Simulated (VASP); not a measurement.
A run of VASP 6.6.1 is set up as follows.

INCAR

```
PREC     = Accurate       # precision mode
ENCUT    = 600            # plane-wave cutoff, eV
EDIFF    = 1E-6           # SCF threshold, eV
ISMEAR   = 0              # smearing method
SIGMA    = 0.15           # smearing width, eV
LREAL    = F              # projectors in reciprocal space
LASPH    = T              # aspherical terms in the spheres
NELM     = 120            # most SCF steps
ALGO     = Normal         # electronic algorithm
ISIF     = 2              # what is computed and relaxed
LWAVE    = F              # write WAVECAR
LCHARG   = F              # write CHGCAR
GGA      = PE             # functional
NBANDS   = 11             # bands
GGA_COMPAT= F
```

The input KPOINTS:

```
regular mesh
0
Gamma
  5 5 3
```

POSCAR

```
MgSe
1.0
    4.8292441403      0.0000000000      0.0000000000
   -2.4146220702      4.1822481066      0.0000000000
    0.0000000000      0.0000000000      4.6510065985
Mg Se
1 1
Direct
    0.0000000000      0.0000000000      0.3741204476
    0.0000000000      0.0000000000      0.8743647424
```

Potentials or basis: VASP PAW PBE potentials, release 64 (Mg, Se).

Launch:

```console
$ cat potpaw_PBE.64/Mg/POTCAR potpaw_PBE.64/Se/POTCAR > POTCAR
$ mpirun -np 1 vasp_std > vasp.out
```

Predict the pressure.

0.6 GPa.

Estimate the largest force.

0.020 eV/Å.

Estimate the band gap on the k mesh.

0.72 eV, indirect (least direct gap 0.89 eV).

Stress tensor (GPa, compression positive):
```
0.70 0.00 0.00
0.00 0.70 0.00
0.00 0.00 0.40
```

Caveat: the k points lie up to 0.45 Å⁻¹ apart. A k mesh can miss the band edges.

Time and hardware: the PBE single point behind this (2 atoms in its input) took 20 s of wall time on one MPI rank of Intel Xeon 6975P-C (Granite Rapids). The host was shared with other jobs, which can slow a run.
